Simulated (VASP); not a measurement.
# AgO (Pmmn) in VASP: single point with PBE

Aim: the single point of AgO with PBE.

Everything below comes from runs of VASP 6.6.1. Logs are shortened: lines on timing, memory, paths and dates and some standing lists are left out, and cuts for length are marked.

### 1 The cell of the first run

Symmetry: Pmmn, No. 59, orthorhombic system. Conventional cell: a = 4.335 Å, b = 4.622 Å, c = 2.479 Å, α = 90.00°, β = 90.00°, γ = 90.00°. Ag (site symmetry mm2) has 8 O at 2.21 to 3.10 Å and 6 Ag at 2.48 to 3.27 Å within 3.3 Å. O (site symmetry mm2) has 8 Ag at 2.21 to 3.10 Å and 6 O at 2.48 to 3.17 Å within 3.2 Å.

The cell was built from a structure type or drawn by symmetry, and may not be a known phase.

### 2 Single point, PBE

INCAR reads:

```
ALGO     = Normal         # electronic algorithm
EDIFF    = 1E-6           # SCF threshold, eV
ENCUT    = 520            # plane-wave cutoff, eV
GGA      = PE             # functional
ISIF     = 2              # what is computed and relaxed
ISMEAR   = 0              # smearing method
LASPH    = T              # aspherical terms in the spheres
LCHARG   = F              # write CHGCAR
LREAL    = F              # projectors in reciprocal space
LWAVE    = F              # write WAVECAR
NBANDS   = 25             # bands
NELM     = 80             # most SCF steps
PREC     = Accurate       # precision mode
SIGMA    = 0.1            # smearing width, eV
```

KPOINTS reads:

```
k-points
0
Gamma
  4 4 8
```

POSCAR reads:

```
AgO
1.0
    4.3351240000      0.0000000000      0.0000000000
    0.0000000000      4.6224059000      0.0000000000
    0.0000000000      0.0000000000      2.4787166300
Ag O
2 2
Direct
    0.5000000000      0.0000000000      0.8349999800
    0.0000000000      0.5000000000      0.1650000200
    0.0000000000      0.0000000000      0.0000000000
    0.5000000000      0.5000000000      0.0000000000
```

Potentials or basis: VASP PAW PBE potentials, release 64 (Ag, O).

On the command line:

```sh
> cat potpaw_PBE.64/Ag/POTCAR potpaw_PBE.64/O/POTCAR > POTCAR
> mpirun -np 1 vasp_std > vasp.out
```

OUTCAR:

```text
EDIFF = 1E-6
   ENCUT = 520
   GGA = PE
   ISIF = 2
   ISMEAR = 0
   LASPH = T
   LREAL = F
   NELM = 80
   PREC = Accurate

 ion  position               nearest neighbor table
   1  0.500  0.000  0.835-   3 2.21   3 2.21   4 2.35   4 2.35   2 3.27   2 3.27   2 3.27   2 3.27
                             2 3.58   2 3.58   2 3.58   2 3.58
   2  0.000  0.500  0.165-   4 2.21   4 2.21   3 2.35   3 2.35   1 3.27   1 3.27   1 3.27   1 3.27
                             1 3.58   1 3.58   1 3.58   1 3.58
   3  0.000  0.000  0.000-   1 2.21   1 2.21   2 2.35   2 2.35
   4  0.500  0.500  0.000-   2 2.21   2 2.21   1 2.35   1 2.35

  LATTYP: Found a simple orthorhombic cell.
 ALAT       =     2.4787166300
 B/A-ratio  =     1.7489389257
 C/A-ratio  =     1.8648383781

  Lattice vectors:

 A1 = (   0.0000000000,   0.0000000000,   2.4787166300)
 A2 = (   4.3351240000,   0.0000000000,   0.0000000000)
 A3 = (   0.0000000000,   4.6224059000,   0.0000000000)

Analysis of symmetry for initial positions (statically):
=====================================================================
 Subroutine PRICEL returns:
 Original cell was already a primitive cell.

 Routine SETGRP: Setting up the symmetry group for a
 simple orthorhombic supercell.

 Subroutine GETGRP returns: Found  8 space group operations
 (whereof  4 operations were pure point group operations)
 out of a pool of  8 trial point group operations.

The static configuration has the point symmetry C_2v.
 The point group associated with its full space group is D_2h.

Analysis of symmetry for dynamics (positions and initial velocities):
=====================================================================
 Subroutine PRICEL returns:
 Original cell was already a primitive cell.

 Routine SETGRP: Setting up the symmetry group for a
 simple orthorhombic supercell.

 Subroutine GETGRP returns: Found  8 space group operations
 (whereof  4 operations were pure point group operations)
 out of a pool of  8 trial point group operations.

The dynamic configuration has the point symmetry C_2v.
 The point group associated with its full space group is D_2h.

 Subroutine INISYM returns: Found  8 space group operations
 (whereof  4 operations are pure point group operations),
 and found     1 'primitive' translations

----------------------------------------------------------------------------------------

                                     Primitive cell

  volume of cell :      49.6703

  direct lattice vectors                    reciprocal lattice vectors
     4.335124000  0.000000000  0.000000000     0.230673909  0.000000000  0.000000000
     0.000000000  4.622405900  0.000000000     0.000000000  0.216337557  0.000000000
     0.000000000  0.000000000  2.478716630     0.000000000  0.000000000  0.403434579

  length of vectors
     4.335124000  4.622405900  2.478716630     0.230673909  0.216337557  0.403434579

  position of ions in fractional coordinates (direct lattice)
     0.500000000  0.000000000  0.834999980
     0.000000000  0.500000000  0.165000020
     0.000000000  0.000000000  0.000000000
     0.500000000  0.500000000  0.000000000

  ion indices of the primitive-cell ions
   primitive index   ion index
                 1           1
                 2           2
                 3           3
                 4           4

----------------------------------------------------------------------------------------

 KPOINTS: k-points

Automatic generation of k-mesh.
 Grid dimensions read from file:
 generate k-points for:    4    4    8

 Generating k-lattice:

  Cartesian coordinates                     Fractional coordinates (reciprocal lattice)
     0.057668477  0.000000000  0.000000000     0.250000000  0.000000000  0.000000000
     0.000000000  0.054084389  0.000000000     0.000000000  0.250000000  0.000000000
     0.000000000  0.000000000  0.050429322     0.000000000  0.000000000  0.125000000

  Length of vectors
     0.057668477  0.054084389  0.050429322

  Shift w.r.t. Gamma in fractional coordinates (k-lattice)
     0.000000000  0.000000000  0.000000000

 Subroutine IBZKPT returns following result:
 ===========================================

 Found     45 irreducible k-points:

 Following reciprocal coordinates:
            Coordinates               Weight
  0.000000  0.000000  0.000000      1.000000
  0.250000  0.000000  0.000000      2.000000
  0.500000  0.000000  0.000000      1.000000
  0.000000  0.250000  0.000000      2.000000
  0.250000  0.250000  0.000000      4.000000
  0.500000  0.250000  0.000000      2.000000
[... 16 lines left out ...]
  0.250000  0.250000  0.250000      8.000000
  0.500000  0.250000  0.250000      4.000000
 [... further k-points ...]
   k-points           NKPTS =     45   k-points in BZ     NKDIM =     45   number of bands    NBANDS=     25
   number of dos      NEDOS =    301   number of ions     NIONS =      4
   total plane-waves  NPLWV =  20736
   dimension x,y,z NGX =    32 NGY =   36 NGZ =   18
   dimension x,y,z NGXF=    64 NGYF=   72 NGZF=   36
   ions per type =               2   2
   NGX,Y,Z   is equivalent  to a cutoff of  12.27, 12.95, 12.07 a.u.
   NGXF,Y,Z  is equivalent  to a cutoff of  24.54, 25.89, 24.14 a.u.
 SYSTEM =  unknown system
   PREC   = accura    normal or accurate (medium, high low for compatibility)
   ISTART =      0    job   : 0-new  1-cont  2-samecut
   ICHARG =      2    charge: 1-file 2-atom 10-const
   ISPIN  =      1    spin polarized calculation?
   LNONCOLLINEAR =      F non collinear calculations
   LSORBIT =      F    spin-orbit coupling
   LASPH  =      T    aspherical Exc in radial PAW
   ENCUT  =  520.0 eV  38.22 Ry    6.18 a.u.   8.06  8.59  4.61*2*pi/ulx,y,z
   NELM   =     80;   NELMIN=  2; NELMDL= -5     # of ELM steps
   EDIFF  = 0.1E-05   stopping-criterion for ELM
   LREAL  =      F    real-space projection
   EDIFFG = 0.1E-04   stopping-criterion for IOM
   NSW    =      0    number of steps for IOM
   IBRION =     -1    ionic relax: 0-MD 1-quasi-New 2-CG
   NFREE  =      0    steps in history (QN), initial steepest desc. (CG)
   ISIF   =      2    stress and relaxation
   ISYM   =      2    0-nonsym 1-usesym 2-fastsym
   POTIM  = 0.5000    time-step for ionic-motion
   TEBEG  =    0.0;   TEEND  =   0.0 temperature during run
   PSTRESS=    0.0 pullay stress
   NELECT =      34.0000    total number of electrons
   NUPDOWN=      -1.0000    fix difference up-down
   EMIN   =  10.00;   EMAX   =-10.00  energy-range for DOS
   EFERMI =   0.00;   METHOD = LEGACY
   ISMEAR =     0;   SIGMA  =   0.10  broadening in eV -4-tet -1-fermi 0-gaus
   EFERMI_NEDOS =   21; number of points for ismear=-14 and -15
   IALGO  =     38    algorithm
   IMIX   =      4    mixing-type and parameters
     AMIX     =   0.40;   BMIX     =  1.00
     AMIX_MAG =   1.60;   BMIX_MAG =  1.00
  volume/ion in A,a.u.               =      12.42        83.80
  Fermi-wavevector in a.u.,A,eV,Ry     =   1.442787  2.726473 28.322366  2.081635
  Thomas-Fermi vector in A             =   2.561268
   LORBIT       =      0    0 simple, 1 ext, 2 COOP (PROOUT), +10 PAW based schemes
   GGA     = PE    functional components
   LHFCALC =     F    Hartree Fock is set to
   AEXX    =    0.0000 exact exchange contribution
   IVDW    =     0    specifies the selected vdW correction
   LEPSILON=     F    determine dielectric tensor
   LRPA    =     F    only Hartree local field effects (RPA)
 non-spin polarized calculation
 Gauss-broadening in eV      SIGMA  =   0.10
  energy-cutoff  :      520.00
  volume of cell :       49.67
 maximum number of plane-waves:      1356
   NGX = 17   NGY = 17   NGZ =  9

 number of electron      34.0000006 magnetization

 Free energy of the ion-electron system (eV)
  ---------------------------------------------------
  ext. energy  EPLUGINS =         0.00000000
  ---------------------------------------------------
  free energy    TOTEN  =       -13.56953462 eV

  energy without entropy =      -13.55183511  energy(sigma->0) =      -13.56068487

 E-fermi :   5.9800     XC(G=0): -11.9532

 val. band max:        5.9121853335   @ k =   0.2500   0.2500   0.5000
 cond. band min:       5.9824499952   @ k =   0.2500   0.0000   0.5000
 fundamental gap:      0.0702646617
 Fermi energy:         5.9800252102

 k-point     1 :       0.0000    0.0000    0.0000
  band No.  band energies     occupation
      1     -12.1689      2.00000
      2     -11.6949      2.00000
      3      -0.0423      2.00000
      4       0.0794      2.00000
      5       1.3268      2.00000
      6       1.3593      2.00000
[... 17 lines left out ...]
     24      19.9555      0.00000
     25      20.7728      0.00000

 k-point     2 :       0.2500    0.0000    0.0000
  band No.  band energies     occupation
      1     -12.0237      2.00000
      2     -11.6795      2.00000
      3      -0.0096      2.00000
      4       0.0758      2.00000
      5       0.4134      2.00000
      6       0.9607      2.00000
[... 17 lines left out ...]
     24      19.0935      0.00000
     25      23.3290      0.00000

 k-point     3 :       0.5000    0.0000    0.0000
  band No.  band energies     occupation
      1     -11.7686      2.00000
      2     -11.7686      2.00000
      3      -0.0674      2.00000
      4      -0.0674      2.00000
      5       0.0617      2.00000
      6       0.0617      2.00000
[... 552 lines left out ...]
 k-point    23 :       0.2500    0.2500    0.2500
  band No.  band energies     occupation
      1     -11.4404      2.00000
      2     -11.2302      2.00000
      3       0.3641      2.00000
      4       0.7748      2.00000
      5       0.8912      2.00000
      6       1.1191      2.00000
[... 17 lines left out ...]
     24      20.9629      0.00000
     25      21.8673      0.00000

 k-point    24 :       0.5000    0.2500    0.2500
  band No.  band energies     occupation
      1     -11.2605      2.00000
      2     -11.2605      2.00000
      3       0.1693      2.00000
      4       0.1693      2.00000
      5       0.8414      2.00000
      6       0.8414      2.00000
[... 17 lines left out ...]
     24      19.8402      0.00000
     25      22.0056      0.00000

 [... further k-points ...]

------------------------ aborting loop because EDIFF is reached ----------------------------------------

  FORCE on cell =-STRESS in cart. coord.  units (eV):
  Direction    XX          YY          ZZ          XY          YZ          ZX
  --------------------------------------------------------------------------------------
  -------------------------------------------------------------------------------------
  Total       -1.3762949     -1.7836570     12.7161898      0.0000000      0.0000000      0.0000000
  in kB      -44.3941365    -57.5341140    410.1768085      0.0000000      0.0000000      0.0000000
  external PRESSURE =     102.7495193 kB  Pullay stress =       0.0000000 kB

 VOLUME and BASIS-vectors are now :
 -----------------------------------------------------------------------------
  energy-cutoff  :      520.00
  volume of cell :       49.67
      direct lattice vectors                 reciprocal lattice vectors
     4.335124000  0.000000000  0.000000000     0.230673909  0.000000000  0.000000000
     0.000000000  4.622405900  0.000000000     0.000000000  0.216337557  0.000000000
     0.000000000  0.000000000  2.478716630     0.000000000  0.000000000  0.403434579

 POSITION                                       TOTAL-FORCE (eV/Angst)
 -----------------------------------------------------------------------------------
      2.16756      0.00000      2.06973         0.000000      0.000000      0.334784
      0.00000      2.31120      0.40899         0.000000      0.000000     -0.334784
      0.00000      0.00000      0.00000         0.000000      0.000000     -0.144488
      2.16756      2.31120      0.00000         0.000000      0.000000      0.144488
 -----------------------------------------------------------------------------------
    total drift:                                0.000000      0.000000      0.000000

  FREE ENERGIE OF THE ION-ELECTRON SYSTEM (eV)
  ---------------------------------------------------
  free  energy   TOTEN  =       -13.5695346209 eV

  energy  without entropy=      -13.5518351109  energy(sigma->0) =      -13.56068487
```

Wall time 76 s (1 thread of Intel Xeon 8259CL, shared host); peak memory 0.18 GiB.

What came out:

| Quantity | Value |
| --- | --- |
| Free energy | -13.5695 eV |
| Pressure | 10.3 GPa |
| Largest force | 0.335 eV/Å |
| Band gap on the k mesh | zero (bands 17 and 18 overlap by 2.34 eV) |

Forces on the atoms (eV/Å):
```
Ag   0.000  0.000  0.335
Ag   0.000  0.000 -0.335
O    0.000  0.000 -0.144
O    0.000  0.000  0.144
```

Stress tensor (GPa, compression positive):
```
-4.44  0.00  0.00
 0.00 -5.75  0.00
 0.00  0.00 41.02
```

Levels at points of the mesh, in eV from the Fermi level:
```tsv
k point	band 15	band 16	band 17	band 18	band 19	band 20
(0.00, 0.00, 0.00)	-1.99	-1.91	0.04	0.12	0.42	3.46
(0.50, 0.00, 0.00)	-1.77	-1.77	0.25	0.25	4.48	4.48
(0.00, 0.50, 0.00)	-1.91	-1.91	0.29	0.29	3.77	3.77
(0.50, 0.50, 0.00)	0.21	0.21	0.72	0.72	5.12	5.12
(0.00, 0.00, 0.50)	-1.60	-1.53	-1.51	-1.10	5.70	6.34
(0.50, 0.00, 0.50)	-1.35	-1.35	0.21	0.21	5.49	5.49
(0.00, 0.50, 0.50)	-1.55	-1.55	-0.13	-0.13	5.63	5.63
(0.50, 0.50, 0.50)	-0.08	-0.08	0.73	0.73	4.77	4.77
```

Caveat: the k points lie up to 0.36 Å⁻¹ apart, too coarse for converged energies and pressures of a metal.
